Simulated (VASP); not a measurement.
# BaIn2As2 (P2/m) in VASP: relaxation of cell and atoms with PBE+D3(BJ)

Aim: the relaxation of cell and atoms of BaIn2As2 with PBE+D3(BJ).

All numbers are computed with VASP 6.6.1; they aren't measurements. Logs are shortened: lines on timing, memory, paths and dates and some standing lists are left out, and cuts for length are marked.

### Step 1. The cell of the first run

The structure is monoclinic, space group P2/m (No. 10). Conventional cell: a = 10.275 Å, b = 4.301 Å, c = 13.332 Å, α = 90.00°, β = 95.57°, γ = 90.00°. Ba (site symmetry m) has 6 As at 3.30 to 3.43 Å and 8 In at 4.14 to 4.46 Å and 6 Ba at 4.30 to 4.63 Å within 4.7 Å. Ba (site symmetry 2/m) has 6 As at 3.20 to 3.27 Å and 6 In at 3.85 to 4.14 Å and 2 Ba at 4.30 Å within 4.4 Å. Within 4.4 Å of Ba (site symmetry 2/m) lie 6 As at 3.22 to 3.26 Å and 6 In at 3.85 to 4.04 Å and 2 Ba at 4.30 Å. In (site symmetry m) has 3 As at 2.68 to 2.73 Å and 1 In at 2.72 Å within 3.5 Å. In (site symmetry m) has 3 As at 2.70 to 2.75 Å and 1 In at 2.72 Å within 3.6 Å. Within 3.6 Å of In (site symmetry m) lie 3 As at 2.72 to 2.73 Å and 1 In at 2.85 Å. Within 3.5 Å of In (site symmetry m) lie 3 As at 2.69 to 2.71 Å and 1 In at 2.80 Å. Within 3.5 Å of As (site symmetry m) lie 3 In at 2.68 to 2.71 Å and 3 Ba at 3.22 to 3.43 Å.

### Step 2. Relaxation of cell and atoms, PBE+D3(BJ)

INCAR

```
SYSTEM = BaIn2As2
  PREC = Accurate
  ENCUT = 600
  EDIFF = 1E-6
  ISMEAR = 0
  SIGMA = 0.03
  LREAL = .FALSE.
  LASPH = .TRUE.
  NELM = 80
  ALGO = Normal
  ISIF = 3
  LWAVE = .FALSE.
  LCHARG = .FALSE.
  GGA = PE
  IVDW = 12
  IBRION = 2
  NSW = 90
  EDIFFG = -0.01
```

KPOINTS

```
Automatic mesh
0
G
  4 6 2
  0 0 0
```

POSCAR

```
BaIn2As2
1.0
   10.2746000000      0.0000000000      0.0000000000
    0.0000000000      4.3005000000      0.0000000000
   -1.2937670400      0.0000000000     13.2687750700
Ba In As
4 8 8
Direct
    0.1856900000      0.5000000000      0.7856800000
    0.8143100000      0.5000000000      0.2143200000
    0.5000000000      0.0000000000      0.0000000000
    0.0000000000      0.0000000000      0.5000000000
    0.2022300000      0.5000000000      0.3326300000
    0.7977700000      0.5000000000      0.6673700000
    0.4123000000      0.5000000000      0.2231200000
    0.5877000000      0.5000000000      0.7768800000
    0.1154900000      0.0000000000      0.0687500000
    0.8845100000      0.0000000000      0.9312500000
    0.3937200000      0.0000000000      0.5581000000
    0.6062800000      0.0000000000      0.4419000000
    0.2336000000      0.5000000000      0.5343200000
    0.7664000000      0.5000000000      0.4656800000
    0.2697000000      0.5000000000      0.0373000000
    0.7303000000      0.5000000000      0.9627000000
    0.0560900000      0.0000000000      0.2635600000
    0.9439100000      0.0000000000      0.7364400000
    0.5720900000      0.0000000000      0.2392300000
    0.4279100000      0.0000000000      0.7607700000
```

Potentials or basis: VASP PAW PBE potentials, release 64 (Ba_sv, In_d, As).

Command:

```bash
$ cat potpaw_PBE.64/Ba_sv/POTCAR potpaw_PBE.64/In_d/POTCAR potpaw_PBE.64/As/POTCAR > POTCAR
$ mpirun -np 8 vasp_std > vasp.out
```

OUTCAR:

```text
SYSTEM = BaIn2As2
   PREC = Accurate
   ENCUT = 600
   EDIFF = 1E-6
   ISMEAR = 0
   LREAL = .FALSE.
   LASPH = .TRUE.
   NELM = 80
   ISIF = 3
   GGA = PE
   IVDW = 12
   IBRION = 2
   NSW = 90
   EDIFFG = -0.01
 IVDW          = 12

 ion  position               nearest neighbor table
   1  0.186  0.500  0.786-  18 3.30  18 3.30  20 3.33  20 3.33  15 3.38  13 3.43   6 4.14   8 4.14
                            10 4.37  10 4.37   4 4.62   4 4.62   3 4.63   3 4.63
   2  0.814  0.500  0.214-  17 3.30  17 3.30  19 3.33  19 3.33  16 3.38  14 3.43   5 4.14   7 4.14
                             9 4.37   9 4.37   4 4.62   4 4.62   3 4.63   3 4.63
   3  0.500  0.000  0.000-  19 3.20  20 3.20  15 3.27  16 3.27  15 3.27  16 3.27   7 3.85   8 3.85
                             7 3.85   8 3.85   9 4.14  10 4.14   1 4.63   2 4.63   1 4.63   2 4.63
   4  0.000  0.000  0.500-  13 3.22  14 3.22  13 3.22  14 3.22  17 3.26  18 3.26   5 3.85   6 3.85
                             5 3.85   6 3.85  11 4.04  12 4.04   1 4.62   2 4.62   1 4.62   2 4.62
   5  0.202  0.500  0.333-  13 2.68   7 2.72  17 2.73  17 2.73   4 3.85   4 3.85   2 4.14
   6  0.798  0.500  0.667-  14 2.68   8 2.72  18 2.73  18 2.73   4 3.85   4 3.85   1 4.14
   7  0.412  0.500  0.223-  19 2.70  19 2.70   5 2.72  15 2.75   3 3.85   3 3.85  12 4.00  12 4.00
                             2 4.14
   8  0.588  0.500  0.777-  20 2.70  20 2.70   6 2.72  16 2.75   3 3.85   3 3.85  11 4.00  11 4.00
                             1 4.14
   9  0.115  0.000  0.069-  17 2.72  15 2.73  15 2.73  10 2.85   3 4.14   2 4.37   2 4.37
  10  0.885  0.000  0.931-  18 2.72  16 2.73  16 2.73   9 2.85   3 4.14   1 4.37   1 4.37
  11  0.394  0.000  0.558-  20 2.69  13 2.71  13 2.71  12 2.80   8 4.00   8 4.00   4 4.04
  12  0.606  0.000  0.442-  19 2.69  14 2.71  14 2.71  11 2.80   7 4.00   7 4.00   4 4.04
  13  0.234  0.500  0.534-   5 2.68  11 2.71  11 2.71   4 3.22   4 3.22   1 3.43
  14  0.766  0.500  0.466-   6 2.68  12 2.71  12 2.71   4 3.22   4 3.22   2 3.43
  15  0.270  0.500  0.037-   9 2.73   9 2.73   7 2.75   3 3.27   3 3.27   1 3.38
  16  0.730  0.500  0.963-  10 2.73  10 2.73   8 2.75   3 3.27   3 3.27   2 3.38
  17  0.056  0.000  0.264-   9 2.72   5 2.73   5 2.73   4 3.26   2 3.30   2 3.30
  18  0.944  0.000  0.736-  10 2.72   6 2.73   6 2.73   4 3.26   1 3.30   1 3.30
  19  0.572  0.000  0.239-  12 2.69   7 2.70   7 2.70   3 3.20   2 3.33   2 3.33
  20  0.428  0.000  0.761-  11 2.69   8 2.70   8 2.70   3 3.20   1 3.33   1 3.33

  LATTYP: Found a simple monoclinic cell.
 ALAT       =    10.2746000000
 B/A-ratio  =     0.4185564402
 C/A-ratio  =     1.2975395640
 COS(beta)  =    -0.0970444159

  Lattice vectors:

 A1 = (  10.2746000000,   0.0000000000,   0.0000000000)
 A2 = (   0.0000000000,   4.3005000000,   0.0000000000)
 A3 = (  -1.2937670400,   0.0000000000,  13.2687750700)

Analysis of symmetry for initial positions (statically):
=====================================================================
 Subroutine PRICEL returns:
 Original cell was already a primitive cell.

 Routine SETGRP: Setting up the symmetry group for a
 simple monoclinic supercell.

 Subroutine GETGRP returns: Found  4 space group operations
 (whereof  4 operations were pure point group operations)
 out of a pool of  4 trial point group operations.

The static configuration has the point symmetry C_2h.

Analysis of symmetry for dynamics (positions and initial velocities):
[... 156 lines left out ...]
   PSTRESS=    0.0 pullay stress
   NELECT =     184.0000    total number of electrons
   NUPDOWN=      -1.0000    fix difference up-down
   EMIN   =  10.00;   EMAX   =-10.00  energy-range for DOS
   EFERMI =   0.00;   METHOD = LEGACY
   ISMEAR =     0;   SIGMA  =   0.03  broadening in eV -4-tet -1-fermi 0-gaus
   EFERMI_NEDOS =   21; number of points for ismear=-14 and -15
   IALGO  =     38    algorithm
   IMIX   =      4    mixing-type and parameters
     AMIX     =   0.40;   BMIX     =  1.00
     AMIX_MAG =   1.60;   BMIX_MAG =  1.00
  volume/ion in A,a.u.               =      29.31       197.83
  Fermi-wavevector in a.u.,A,eV,Ry     =   1.112524  2.102365 16.840048  1.237709
  Thomas-Fermi vector in A             =   2.249099
   LORBIT       =      0    0 simple, 1 ext, 2 COOP (PROOUT), +10 PAW based schemes
   GGA     = PE    functional components
   LHFCALC =     F    Hartree Fock is set to
   AEXX    =    0.0000 exact exchange contribution
   IVDW    =    12    specifies the selected vdW correction
   LEPSILON=     F    determine dielectric tensor
   LRPA    =     F    only Hartree local field effects (RPA)
 conjugate gradient relaxation of ions
 non-spin polarized calculation
 Gauss-broadening in eV      SIGMA  =   0.03
  energy-cutoff  :      600.00
  volume of cell :      586.29
 maximum number of plane-waves:     19611
 NGX is ok and might be reduce to    84
   NGX = 41   NGY = 17   NGZ = 53

--------------------------------------- Ionic step        1  -------------------------------------------

 number of electron     184.0000009 magnetization

 Free energy of the ion-electron system (eV)
  ---------------------------------------------------
  ext. energy  EPLUGINS =         0.00000000
  ---------------------------------------------------
  free energy    TOTEN  =       -77.49735109 eV

  energy without entropy =      -77.49731699  energy(sigma->0) =      -77.49733404

------------------------ aborting loop because EDIFF is reached ----------------------------------------

 Edisp (eV)   -6.56571

 E8    (eV) :    -3.2170
[... 159 lines left out ...]
  FREE ENERGIE OF THE ION-ELECTRON SYSTEM (eV)
  ---------------------------------------------------
  free  energy   TOTEN  =       -84.0926967917 eV

  energy  without entropy=      -84.0925294792  energy(sigma->0) =      -84.09261314

[... ionic steps 4 to 7 ...]

--------------------------------------- Ionic step        8  -------------------------------------------

 number of electron     183.9999993 magnetization

------------------------ aborting loop because EDIFF is reached ----------------------------------------
[... 111 lines left out ...]
--------------------------------------- Ionic step       10  -------------------------------------------

 number of electron     183.9999994 magnetization

 Free energy of the ion-electron system (eV)
  ---------------------------------------------------
  ext. energy  EPLUGINS =         0.00000000
  ---------------------------------------------------
  free energy    TOTEN  =       -77.63740649 eV

  energy without entropy =      -77.63728385  energy(sigma->0) =      -77.63734517

 E-fermi :   4.6284     XC(G=0):  -9.1759

 val. band max:        4.5887536175   @ k =   0.5000   0.0000   0.5000
 cond. band min:       4.6681085683   @ k =   0.5000   0.0000   0.5000
 fundamental gap:      0.0793549508
 Fermi energy:         4.6284310931

 k-point     1 :       0.0000    0.0000    0.0000
  band No.  band energies     occupation
      1     -23.6739      2.00000
      2     -23.6736      2.00000
      3     -23.3255      2.00000
      4     -23.2795      2.00000
      5     -10.2817      2.00000
      6     -10.2798      2.00000
[... 2557 lines left out ...]
    103       6.7323      0.00000
    104       6.7520      0.00000
 [bands above 104 left out]

------------------------ aborting loop because EDIFF is reached ----------------------------------------

 Edisp (eV)   -6.46025

 E8    (eV) :    -3.1649
[... 43 lines left out ...]
  FREE ENERGIE OF THE ION-ELECTRON SYSTEM (eV)
  ---------------------------------------------------
  free  energy   TOTEN  =       -84.0976530479 eV

  energy  without entropy=      -84.0975304011  energy(sigma->0) =      -84.09759172

 reached required accuracy - stopping structural energy minimisation
```

OSZICAR:

```text
N       E                     dE             d eps       ncg     rms          rms(c)
DAV:   1     0.218889106046E+04    0.21889E+04   -0.83172E+04  5376   0.193E+03
DAV:   2     0.349152936904E+03   -0.18397E+04   -0.17811E+04  5472   0.506E+02
DAV:   3    -0.422247978170E+02   -0.39138E+03   -0.37521E+03  6168   0.232E+02
[... 88 lines left out ...]
DAV:   2    -0.776374241033E+02   -0.17834E-04   -0.92932E-04  7640   0.132E-01    0.228E-02
DAV:   3    -0.776374134506E+02    0.10653E-04   -0.57148E-05  7256   0.373E-02    0.116E-02
DAV:   4    -0.776374092032E+02    0.42474E-05   -0.87869E-06  6720   0.139E-02    0.546E-03
DAV:   5    -0.776374074755E+02    0.17277E-05   -0.91928E-07  3264   0.535E-03    0.230E-03
DAV:   6    -0.776374064947E+02    0.98076E-06   -0.37972E-07  3240   0.411E-03
  10 F= -.84097653E+02 E0= -.84097592E+02  d E =-.861032E-04
```

CONTCAR:

```text
BaIn2As2
   1.00000000000000
    10.3038118858497203    0.0000000000000000   -0.0066440907788422
     0.0000000000000000    4.3326767757592810    0.0000000000000000
    -1.3059767998140834    0.0000000000000000   13.3335227881378078
  Ba              In              As
     4     8     8
Direct
     0.1852962596450173    0.5000000000000000    0.7860136480673616
     0.8147037403549826    0.5000000000000000    0.2139863519326384
     0.5000000000000000    0.0000000000000000    0.0000000000000000
     1.0000000000000000    0.0000000000000000    0.5000000000000000
     0.2018056187551059    0.5000000000000000    0.3332567841603383
     0.7981943812448939    0.5000000000000000    0.6667432158396618
[... 12 lines left out ...]
     0.5739020820243745    0.0000000000000000    0.2388146593860085
     0.4260979179756256    0.0000000000000000    0.7611853406139915

  0.00000000E+00  0.00000000E+00  0.00000000E+00
  0.00000000E+00  0.00000000E+00  0.00000000E+00
  0.00000000E+00  0.00000000E+00  0.00000000E+00
  0.00000000E+00  0.00000000E+00  0.00000000E+00
  0.00000000E+00  0.00000000E+00  0.00000000E+00
  0.00000000E+00  0.00000000E+00  0.00000000E+00
[... 12 lines left out ...]
  0.00000000E+00  0.00000000E+00  0.00000000E+00
  0.00000000E+00  0.00000000E+00  0.00000000E+00
```

Wall time 61 min (8 MPI ranks of Intel Xeon Platinum 8488C (Sapphire Rapids), shared host); peak memory 0.53 GiB.

Results:

| Property | Result |
| --- | --- |
| Free energy | -84.0977 eV |
| Relaxed volume | 29.76 Å³/atom |
| Relaxed cell | a = 10.304 Å, b = 4.333 Å, c = 13.397 Å, α = 90.00°, β = 95.63°, γ = 90.00° |
| Space group after relaxing (to 0.1 Å) | P2/m (No. 10) |
| Energy gained by relaxing | 1.7 meV/atom |
| Ionic steps | 10 |
| Pressure after relaxing | 0.0 GPa |
| Largest force after relaxing | 0.009 eV/Å |
| Band gap on the k mesh | 0.08 eV |
| Dispersion energy per atom | -0.323 eV |

Forces in eV/Å, atoms in the order of the input:
```
Ba  -0.008  0.000  0.005
Ba   0.008  0.000 -0.005
Ba   0.000  0.000  0.000
Ba   0.000  0.000  0.000
In   0.007  0.000  0.000
In  -0.007  0.000  0.000
In  -0.003  0.000  0.000
In   0.003  0.000  0.000
In   0.003  0.000  0.001
In  -0.003  0.000 -0.001
In   0.003  0.000  0.001
In  -0.003  0.000 -0.001
As  -0.001  0.000  0.003
As   0.001  0.000 -0.003
As  -0.001  0.000  0.003
As   0.001  0.000 -0.003
As   0.006  0.000  0.001
As  -0.006  0.000 -0.001
As   0.002  0.000 -0.005
As  -0.002  0.000  0.005
```

The path:
```csv
step,energy change (eV),largest force (eV/Å),pressure (GPa),volume (Å³)
1,0.0000,0.1531,0.82,586.29
2,-0.0279,0.0527,-0.25,599.09
3,-0.0296,0.0691,-0.05,596.56
4,-0.0318,0.0513,-0.04,596.21
5,-0.0339,0.0223,0.00,595.38
6,-0.0343,0.0153,0.00,595.23
7,-0.0343,0.0185,0.00,595.21
8,-0.0345,0.0112,0.00,595.15
9,-0.0345,0.0110,0.01,595.09
10,-0.0346,0.0091,-0.01,595.21
```

Final structure:
```
CELL_PARAMETERS angstrom
10.30381 0.00000 -0.00664
0.00000 4.33268 0.00000
-1.30598 0.00000 13.33352
ATOMIC_POSITIONS crystal
Ba 0.18530 0.50000 0.78601
Ba 0.81470 0.50000 0.21399
Ba 0.50000 0.00000 0.00000
Ba 0.00000 0.00000 0.50000
In 0.20181 0.50000 0.33326
In 0.79819 0.50000 0.66674
In 0.41265 0.50000 0.22238
In 0.58735 0.50000 0.77762
In 0.11587 0.00000 0.06875
In 0.88413 0.00000 0.93125
In 0.39374 0.00000 0.55811
In 0.60626 0.00000 0.44189
As 0.23293 0.50000 0.53577
As 0.76707 0.50000 0.46423
As 0.27022 0.50000 0.03587
As 0.72978 0.50000 0.96413
As 0.05465 0.00000 0.26370
As 0.94535 0.00000 0.73630
As 0.57390 0.00000 0.23881
As 0.42610 0.00000 0.76119
```

Levels at points of the mesh, in eV from the valence-band top:
```
           k point  band 89  band 90  band 91  band 92  band 93  band 94  band 95  band 96
(0.00, 0.00, 0.00)    -1.16    -1.15    -0.88    -0.86     0.68     0.96     1.16     1.17
(0.50, 0.00, 0.00)    -0.60    -0.42    -0.29    -0.14     0.44     0.57     0.79     0.89
(0.00, 0.50, 0.00)    -1.75    -1.71    -1.47    -1.03     0.82     0.85     1.40     1.56
(0.50, 0.50, 0.00)    -1.29    -1.27    -1.25    -1.20     0.80     1.06     1.14     1.14
(0.00, 0.00, 0.50)    -1.09    -0.99    -0.64    -0.61     0.75     0.79     1.09     1.10
(0.50, 0.00, 0.50)    -0.70    -0.46    -0.41     0.00     0.08     0.41     0.69     0.95
(0.00, 0.50, 0.50)    -1.29    -1.14    -1.12    -1.04     0.70     1.27     1.38     1.39
(0.50, 0.50, 0.50)    -1.32    -1.23    -1.08    -0.78     0.70     0.78     1.04     1.33
```

Caveat: spin-orbit coupling is left out, which moves the levels of the heavy elements. A k mesh can miss the band edges.
